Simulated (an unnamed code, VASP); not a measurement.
**Two plane-wave programs on SnH5**

Contents of INCAR:

```
SYSTEM = SnH5
ALGO = Normal
EDIFF = 1E-7
EDIFFG = -0.04
ENCUT = 910
GGA = PE
GGA_COMPAT = .False.
IBRION = 2
ISIF = 3
ISMEAR = 0
LASPH = .True.
LCHARG = .False.
LREAL = .False.
LWAVE = .False.
NELM = 120
NELMIN = 4
NSW = 90
PREC = Accurate
SIGMA = 0.1
```

The input KPOINTS:

```
k-points
0
Gamma
  6 6 2
  0 0 0
```

The input POSCAR:

```
SnH5
1.0
    2.6255880400      0.0000000000      0.0000000000
   -1.3127940200      2.2738259400      0.0000000000
    0.0000000000      0.0000000000     13.4769228700
Sn H
1 5
Direct
    0.3333333300      0.6666666700      0.0000000000
    0.6666666700      0.3333333300      0.8184250000
    0.3333333300      0.6666666700      0.6598208500
    0.6666666700      0.3333333300      0.5000000000
    0.3333333300      0.6666666700      0.3401791500
    0.6666666700      0.3333333300      0.1815750000
```

Input for the unnamed code:

```yaml
crystal:
  lattice:
    - [2.62558804, 0.0, 0.0]
    - [-1.31279402, 2.27382594, 0.0]
    - [0.0, 0.0, 13.47692287]
  atoms:
    - { symbol: Sn, position: [0.33333333, 0.66666667, 0.0] }
    - { symbol: H, position: [0.66666667, 0.33333333, 0.818425] }
    - { symbol: H, position: [0.33333333, 0.66666667, 0.65982085] }
    - { symbol: H, position: [0.66666667, 0.33333333, 0.5] }
    - { symbol: H, position: [0.33333333, 0.66666667, 0.34017915] }
    - { symbol: H, position: [0.66666667, 0.33333333, 0.181575] }
basis:
  ecutwfc: 420
kpoints:
  mp_grid: { grid: [6, 6, 2] }
hamiltonian:
  xc: pbe
scf:
  occupations: { method: gaussian, width: 0.1 }
  lower_state_search: "off"
output:
  forces: true
  stress: true
  eigenvalues: true
relax:
  adjacent_minimum: "off"
  f_tol: 0.04
  max_steps: 70
  cell: { stress_tol: 0.4 }
```

Change from the starting cell: species swapped into the CeMg5 type (P-6m2, No. 187).

Alike in both runs: task relaxation of cell and atoms; functional PBE; k mesh 6 × 6 × 2; occupations gaussian, width 0.1 eV; no spin polarisation.

|  | VASP | unnamed code |
| --- | --- | --- |
| version | VASP 6.6.1 | unnamed code |
| potentials or method | VASP PAW PBE potentials, release 64 (Sn_d, H_h), cutoff 910 eV | scalar-relativistic, plane waves, PAW |
| valence electrons in the cell | 19 | 19 |

|  | VASP | unnamed code | unnamed code less VASP |
| --- | --- | --- | --- |
| gap on the k mesh at the Fermi level, each at its own relaxed structure (eV) | none | none | - |
| relaxed volume (Å³/atom) | 9.85 | 10.11 | +0.258 |
| relaxed cell length with the largest relative difference (Å) | 3.582 | 3.618 | +0.0360 |

A gap of «none» marks a metal or a gap that the smearing closes.

The k mesh is coarse, so the values compare programs but aren't converged. Noted on VASP's run: the volume moved by over 15 %.

Time and hardware:

|  | unnamed code | VASP |
| --- | --- | --- |
| wall time | 61 s | not given |
| run on | 1 thread | 1 core |
| processor | Arm Neoverse V2 | Intel Xeon Platinum 8375C (Ice Lake) |
| launch command | `dft run input.yaml --threads 1 --pin off --max-ram 2560MiB --backend cpu --events-out ev --progress --plain --runs-dir out` | `mpirun -np 1 vasp_std > vasp.out` |

Each time is that of a single run on a host shared with other jobs, which can slow it. The unnamed code's time covers its whole relaxation, of 37 steps. The unnamed code was a development build.
